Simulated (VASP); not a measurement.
# CaZn3 (Fm-3m) in VASP: single point with LDA

Aim: the single point of CaZn3 with LDA.

Everything below comes from runs of VASP 6.6.1. Logs are shortened: lines on timing, memory, paths and dates and some standing lists are left out, and cuts for length are marked.

## Step 1: The cell of the first run

The structure is cubic, space group Fm-3m (No. 225). The conventional cell has a = 6.712 Å, b = 6.712 Å, c = 6.712 Å, α = 90.00°, β = 90.00°, γ = 90.00°. Ca (site symmetry m-3m) has 14 Zn at 2.91 to 3.36 Å within 3.8 Å. Within 3.8 Å of Zn (site symmetry m-3m) lie 8 Zn at 2.91 Å and 6 Ca at 3.36 Å. Zn (site symmetry -43m) has 4 Ca at 2.91 Å and 10 Zn at 2.91 to 3.36 Å within 3.8 Å.

## Step 2: Single point, LDA

Input file INCAR:

```
SYSTEM = CaZn3
  PREC = Accurate
  ENCUT = 500
  EDIFF = 1E-6
  ISMEAR = 1
  SIGMA = 0.05
  LREAL = .False.
  LASPH = .True.
  NELM = 120
  ALGO = Normal
  ISIF = 2
  LWAVE = .False.
  LCHARG = .True.
  GGA = CA
  LELF = .True.
  LVHAR = .True.
  NBANDS = 31
  GGA_COMPAT = .False.
```

Input file KPOINTS:

```
regular mesh
0
Gamma
  6 6 6
  0 0 0
```

Input file POSCAR:

```
CaZn3
1.0
    4.7463070000      0.0000000000      0.0000000000
    2.3731535000      4.1104224362      0.0000000000
    2.3731535000      1.3701408121      3.8753434375
Ca Zn
1 3
Direct
    0.5000000000      0.5000000000      0.5000000000
    0.0000000000      0.0000000000      0.0000000000
    0.2500000000      0.2500000000      0.2500000000
    0.7500000000      0.7500000000      0.7500000000
```

Potentials or basis: VASP PAW LDA potentials, release 64 (Ca_sv, Zn).

The run is started by

```console
$ cat potpaw_LDA.64/Ca_sv/POTCAR potpaw_LDA.64/Zn/POTCAR > POTCAR
$ mpirun -np 1 vasp_std > vasp.out
```

OUTCAR:

```text
SYSTEM = CaZn3
   PREC = Accurate
   ENCUT = 500
   EDIFF = 1E-6
   ISMEAR = 1
   LREAL = .False.
   LASPH = .True.
   NELM = 120
   ISIF = 2
   GGA = CA

 ion  position               nearest neighbor table
   1  0.500  0.500  0.500-   3 2.91   4 2.91   3 2.91   4 2.91   3 2.91   4 2.91   4 2.91   3 2.91

   2  0.000  0.000  0.000-   4 2.91   3 2.91   3 2.91   4 2.91   4 2.91   3 2.91   3 2.91   4 2.91

   3  0.250  0.250  0.250-   2 2.91   1 2.91   1 2.91   2 2.91   2 2.91   1 2.91   1 2.91   2 2.91

   4  0.750  0.750  0.750-   1 2.91   2 2.91   1 2.91   2 2.91   1 2.91   2 2.91   2 2.91   1 2.91

  LATTYP: Found a face centered cubic cell.
 ALAT       =     6.7122917306

  Lattice vectors:

 A1 = (   4.7463070000,   0.0000000000,   0.0000000000)
 A2 = (   2.3731535000,   4.1104224362,   0.0000000000)
 A3 = (   2.3731535000,   1.3701408121,   3.8753434375)

Analysis of symmetry for initial positions (statically):
=====================================================================
 Subroutine PRICEL returns:
 Original cell was already a primitive cell.

 Routine SETGRP: Setting up the symmetry group for a
 face centered cubic supercell.

 Subroutine GETGRP returns: Found 48 space group operations
 (whereof 48 operations were pure point group operations)
 out of a pool of 48 trial point group operations.

The static configuration has the point symmetry O_h .

Analysis of symmetry for dynamics (positions and initial velocities):
=====================================================================
 Subroutine PRICEL returns:
 Original cell was already a primitive cell.

 Routine SETGRP: Setting up the symmetry group for a
 face centered cubic supercell.

 Subroutine GETGRP returns: Found 48 space group operations
 (whereof 48 operations were pure point group operations)
 out of a pool of 48 trial point group operations.

The dynamic configuration has the point symmetry O_h .

 Subroutine INISYM returns: Found 48 space group operations
 (whereof 48 operations are pure point group operations),
 and found     1 'primitive' translations

----------------------------------------------------------------------------------------

                                     Primitive cell

  volume of cell :      75.6053

  direct lattice vectors                    reciprocal lattice vectors
     4.746307000  0.000000000  0.000000000     0.210690122 -0.121641999 -0.086013882
     2.373153500  4.110422436  0.000000000     0.000000000  0.243283997 -0.086013882
     2.373153500  1.370140812  3.875343438     0.000000000  0.000000000  0.258041646

  length of vectors
     4.746307000  4.746307000  4.746307000     0.258041646  0.258041646  0.258041646

  position of ions in fractional coordinates (direct lattice)
     0.500000000  0.500000000  0.500000000
     0.000000000  0.000000000  0.000000000
     0.250000000  0.250000000  0.250000000
     0.750000000  0.750000000  0.750000000

  ion indices of the primitive-cell ions
   primitive index   ion index
                 1           1
                 2           2
                 3           3
                 4           4

----------------------------------------------------------------------------------------

 KPOINTS: regular mesh

Automatic generation of k-mesh.
 Grid dimensions read from file:
 generate k-points for:    6    6    6

 Generating k-lattice:

  Cartesian coordinates                     Fractional coordinates (reciprocal lattice)
     0.035115020 -0.020273666 -0.014335647     0.166666667  0.000000000  0.000000000
     0.000000000  0.040547333 -0.014335647     0.000000000  0.166666667  0.000000000
     0.000000000  0.000000000  0.043006941     0.000000000  0.000000000  0.166666667

  Length of vectors
     0.043006941  0.043006941  0.043006941

  Shift w.r.t. Gamma in fractional coordinates (k-lattice)
     0.000000000  0.000000000  0.000000000

 Subroutine IBZKPT returns following result:
 ===========================================

 Found     16 irreducible k-points:

 Following reciprocal coordinates:
            Coordinates               Weight
  0.000000  0.000000  0.000000      1.000000
  0.166667  0.000000  0.000000      8.000000
  0.333333 -0.000000  0.000000      8.000000
  0.500000  0.000000  0.000000      4.000000
  0.166667  0.166667  0.000000      6.000000
  0.333333  0.166667  0.000000     24.000000
[... 8 lines left out ...]
 -0.333333  0.333333  0.166667     24.000000
 -0.333333  0.500000  0.166667     12.000000
   k-points           NKPTS =     16   k-points in BZ     NKDIM =     16   number of bands    NBANDS=     31
   number of dos      NEDOS =    301   number of ions     NIONS =      4
   total plane-waves  NPLWV =  46656
   dimension x,y,z NGX =    36 NGY =   36 NGZ =   36
   dimension x,y,z NGXF=    72 NGYF=   72 NGZF=   72
   ions per type =               1   3
   NGX,Y,Z   is equivalent  to a cutoff of  12.61, 12.61, 12.61 a.u.
   NGXF,Y,Z  is equivalent  to a cutoff of  25.22, 25.22, 25.22 a.u.
 SYSTEM =  CaZn3
   PREC   = accura    normal or accurate (medium, high low for compatibility)
   ISTART =      0    job   : 0-new  1-cont  2-samecut
   ICHARG =      2    charge: 1-file 2-atom 10-const
   ISPIN  =      1    spin polarized calculation?
   LNONCOLLINEAR =      F non collinear calculations
   LSORBIT =      F    spin-orbit coupling
   LASPH  =      T    aspherical Exc in radial PAW
   ENCUT  =  500.0 eV  36.75 Ry    6.06 a.u.   8.65  8.65  8.65*2*pi/ulx,y,z
   NELM   =    120;   NELMIN=  2; NELMDL= -5     # of ELM steps
   EDIFF  = 0.1E-05   stopping-criterion for ELM
   LREAL  =      F    real-space projection
   EDIFFG = 0.1E-04   stopping-criterion for IOM
   NSW    =      0    number of steps for IOM
   IBRION =     -1    ionic relax: 0-MD 1-quasi-New 2-CG
   NFREE  =      0    steps in history (QN), initial steepest desc. (CG)
   ISIF   =      2    stress and relaxation
   ISYM   =      2    0-nonsym 1-usesym 2-fastsym
   POTIM  = 0.5000    time-step for ionic-motion
   TEBEG  =    0.0;   TEEND  =   0.0 temperature during run
   PSTRESS=    0.0 pullay stress
   NELECT =      46.0000    total number of electrons
   NUPDOWN=      -1.0000    fix difference up-down
   EMIN   =  10.00;   EMAX   =-10.00  energy-range for DOS
   EFERMI =   0.00;   METHOD = LEGACY
   ISMEAR =     1;   SIGMA  =   0.05  broadening in eV -4-tet -1-fermi 0-gaus
   EFERMI_NEDOS =   21; number of points for ismear=-14 and -15
   IALGO  =     38    algorithm
   IMIX   =      4    mixing-type and parameters
     AMIX     =   0.40;   BMIX     =  1.00
     AMIX_MAG =   1.60;   BMIX_MAG =  1.00
  volume/ion in A,a.u.               =      18.90       127.55
  Fermi-wavevector in a.u.,A,eV,Ry     =   1.387213  2.621453 26.182522  1.924361
  Thomas-Fermi vector in A             =   2.511456
   LORBIT       =      0    0 simple, 1 ext, 2 COOP (PROOUT), +10 PAW based schemes
   GGA     = CA    functional components
   LHFCALC =     F    Hartree Fock is set to
   AEXX    =    0.0000 exact exchange contribution
   IVDW    =     0    specifies the selected vdW correction
   LEPSILON=     F    determine dielectric tensor
   LRPA    =     F    only Hartree local field effects (RPA)
 non-spin polarized calculation
 Methfessel and Paxton  Order N= 1 SIGMA  =   0.05
  energy-cutoff  :      500.00
  volume of cell :       75.61
 maximum number of plane-waves:      1936
 NGX is ok and might be reduce to    36

 number of electron      45.9999958 magnetization

 Free energy of the ion-electron system (eV)
  ---------------------------------------------------
  ext. energy  EPLUGINS =         0.00000000
  ---------------------------------------------------
  free energy    TOTEN  =        -8.32600782 eV

  energy without entropy =       -8.32602781  energy(sigma->0) =       -8.32601448

 E-fermi :   2.5100     XC(G=0): -10.8650

 val. band max:        2.4824762011   @ k =  -0.3333   0.1667  -0.0000
 cond. band min:       2.6289101417   @ k =  -0.3333   0.3333  -0.0000
 fundamental gap:      0.1464339406
 Fermi energy:         2.5099914666

 k-point     1 :       0.0000    0.0000    0.0000
  band No.  band energies     occupation
      1     -37.5293      2.00000
      2     -18.9161      2.00000
      3     -18.9161      2.00000
      4     -18.9161      2.00000
      5      -5.5830      2.00000
      6      -5.0222      2.00000
[... 23 lines left out ...]
     30       5.7472      0.00000
     31       8.7624      0.00000

 k-point     2 :       0.1667    0.0000    0.0000
  band No.  band energies     occupation
      1     -37.5289      2.00000
      2     -18.9246      2.00000
      3     -18.9172      2.00000
      4     -18.9172      2.00000
      5      -5.2943      2.00000
      6      -4.9829      2.00000
[... 23 lines left out ...]
     30       7.0828      0.00000
     31       8.1557      0.00000

 k-point     3 :       0.3333   -0.0000    0.0000
  band No.  band energies     occupation
      1     -37.5282      2.00000
      2     -18.9413      2.00000
      3     -18.9193      2.00000
      4     -18.9193      2.00000
      5      -4.9293      2.00000
      6      -4.8850      2.00000
[... 23 lines left out ...]
     30       7.5767      0.00000
     31       8.6209      0.00000

 k-point     4 :       0.5000    0.0000    0.0000
  band No.  band energies     occupation
      1     -37.5278      2.00000
      2     -18.9496      2.00000
      3     -18.9203      2.00000
      4     -18.9203      2.00000
      5      -4.8993      2.00000
      6      -4.8667      2.00000
[... 363 lines left out ...]
     30       7.5865      0.00000
     31       9.2285      0.00000

 k-point    15 :      -0.3333    0.3333    0.1667
  band No.  band energies     occupation
      1     -37.5275      2.00000
      2     -18.9415      2.00000
      3     -18.9332      2.00000
      4     -18.9244      2.00000
      5      -4.9336      2.00000
      6      -4.9263      2.00000
[... 23 lines left out ...]
     30       9.0371      0.00000
     31       9.0838      0.00000

 k-point    16 :      -0.3333    0.5000    0.1667
  band No.  band energies     occupation
      1     -37.5273      2.00000
      2     -18.9430      2.00000
      3     -18.9320      2.00000
      4     -18.9270      2.00000
      5      -4.9885      2.00000
      6      -4.9606      2.00000
[... 23 lines left out ...]
     30       8.9758      0.00000
     31       9.3663      0.00000

------------------------ aborting loop because EDIFF is reached ----------------------------------------

  FORCE on cell =-STRESS in cart. coord.  units (eV):
  Direction    XX          YY          ZZ          XY          YZ          ZX
  --------------------------------------------------------------------------------------
  -------------------------------------------------------------------------------------
  Total       -2.9983208     -2.9983208     -2.9983208     -0.0000000     -0.0000000     -0.0000000
  in kB      -63.5383886    -63.5383886    -63.5383886     -0.0000000     -0.0000000     -0.0000000
  external PRESSURE =     -63.5383886 kB  Pullay stress =       0.0000000 kB

 VOLUME and BASIS-vectors are now :
 -----------------------------------------------------------------------------
  energy-cutoff  :      500.00
  volume of cell :       75.61
      direct lattice vectors                 reciprocal lattice vectors
     4.746307000  0.000000000  0.000000000     0.210690122 -0.121641999 -0.086013882
     2.373153500  4.110422436  0.000000000     0.000000000  0.243283997 -0.086013882
     2.373153500  1.370140812  3.875343438     0.000000000  0.000000000  0.258041646

 POSITION                                       TOTAL-FORCE (eV/Angst)
 -----------------------------------------------------------------------------------
      4.74631      2.74028      1.93767         0.000000      0.000000      0.000000
      0.00000      0.00000      0.00000         0.000000      0.000000      0.000000
      2.37315      1.37014      0.96884        -0.000000     -0.000000     -0.000000
      7.11946      4.11042      2.90651         0.000000      0.000000      0.000000
 -----------------------------------------------------------------------------------
    total drift:                                0.000000      0.000000      0.000000

  FREE ENERGIE OF THE ION-ELECTRON SYSTEM (eV)
  ---------------------------------------------------
  free  energy   TOTEN  =        -8.3260078218 eV

  energy  without entropy=       -8.3260278113  energy(sigma->0) =       -8.32601448
```

Wall time 41 s (1 thread of Intel Xeon (Emerald Rapids), shared host); peak memory 0.18 GiB.

What came out:

```yaml
Free_energy: -8.3260 eV
Pressure: -6.4 GPa
Band_gap_on_the_k_mesh: zero (bands 23 and 24 overlap by 1.80 eV)
```

Caveat: the cell stands under tension.

The gap in the log of VASP goes by the Fermi energy; the results here count the filled bands.